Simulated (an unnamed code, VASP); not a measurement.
# One calculation of HfWS4, two programs

```
Hf W S
1.0
     5.69555    0.00000    0.00000
    -2.84777    4.93249    0.00000
     0.00000    0.00000    4.65385
Hf W S
1 1 4
Direct
  0.66667 0.33333 0.00000
  0.00000 0.00000 0.00000
  0.33333 0.66667 0.00000
  0.65958 0.82979 0.50000
  0.17021 0.82979 0.50000
  0.17021 0.34042 0.50000
```

Change from the starting cell: species swapped into the PrCu4Pd type (P-6m2, No. 187).

Alike in both runs: task relaxation of cell and atoms; functional PBE; k mesh 6 × 6 × 4; occupations gaussian, width 0.1 eV; no spin polarisation.

```csv
,VASP,unnamed code
version,VASP 6.6.1,unnamed code
potentials or method,"VASP PAW PBE potentials, release 64 (Hf_pv, W_sv, S)","scalar-relativistic, plane waves, PAW"
plane-wave cutoff (eV),600,420
valence electrons in the cell,48,64
```

```csv
,VASP,unnamed code,unnamed code less VASP
"gap on the k mesh at the Fermi level, each at its own relaxed structure (eV)",none,none,-
relaxed volume (Å³/atom),18.71,18.76,+0.044
relaxed length of the cell vector where the two differ most in proportion (Å),3.231,3.235,+0.0037
```

A gap of «none» marks a metal or a gap that the smearing closes. VASP's potentials hold 48 valence electrons a cell and the unnamed code's 64, so a difference there can come from the potentials and not from the codes.

Neither program's run includes spin-orbit coupling.

Run times:

|  | VASP | unnamed code |
| --- | --- | --- |
| wall time | not given | 7.4 min |
| run on | 1 core | 1 thread |
| processor | Intel Xeon Platinum 8375C (Ice Lake) | Intel Xeon at 2.5 GHz (Skylake/Cascade Lake) |
| launch command | `mpirun -np 1 vasp_std > vasp.out` | `dft run input.yaml --threads 1 --pin off --max-ram 2560MiB --backend cpu --events-out ev --progress --plain --runs-dir out` |

Each run was timed once on a shared host, so it is rough. The unnamed code's time covers its whole relaxation, of 15 steps. The unnamed code was a development build.
